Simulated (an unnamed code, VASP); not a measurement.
# Two plane-wave programs on C

```
C
1.0
     2.12620   -1.22756   -0.01005
     2.12620    1.22756   -0.01005
    -1.39491    0.00000    3.36580
C
2
Direct
  0.83334 0.83334 0.00001
  0.16666 0.16666 0.99999
```

Alike in both runs: task single point; functional PBE0; k mesh 8 × 8 × 6; occupations fermi-dirac, width 0.02 eV; no spin polarisation.

|  | VASP | unnamed code |
| --- | --- | --- |
| version | VASP 6.6.1 | unnamed code |
| potentials or method | VASP PAW PBE potentials, release 64 (C) | plane waves, PAW |
| plane-wave cutoff (eV) | 520 | 420 |
| valence electrons in the cell | 8 | 8 |

|  | VASP | unnamed code | unnamed code less VASP |
| --- | --- | --- | --- |
| gap on the k mesh at the Fermi level (eV) | 2.55 | 2.49 | -0.062 |
| pressure (GPa) | -0.8 | -1.3 | -0.57 |
| traceless stress, the component that is largest in VASP (GPa) | 3.40 | 4.12 | +0.713 |
| rms of the force components (eV/Å) | 0.004 | 0.004 | -0.0001 |

Atom by atom the forces differ by 0.000 eV/Å (rms over components). The unnamed code's warnings: stress exchange threshold loose, stress scf threshold loose.

Time and hardware:

- unnamed code: 12 s of wall time on 1 NVIDIA H100 GPU, with 2 threads of an AMD EPYC 7R13 (Zen 3).

Each run was timed once on a host shared with other jobs, which can slow it. A run may also have computed things that aren't shown. The unnamed code was a development build. These times show the scale of the cost.
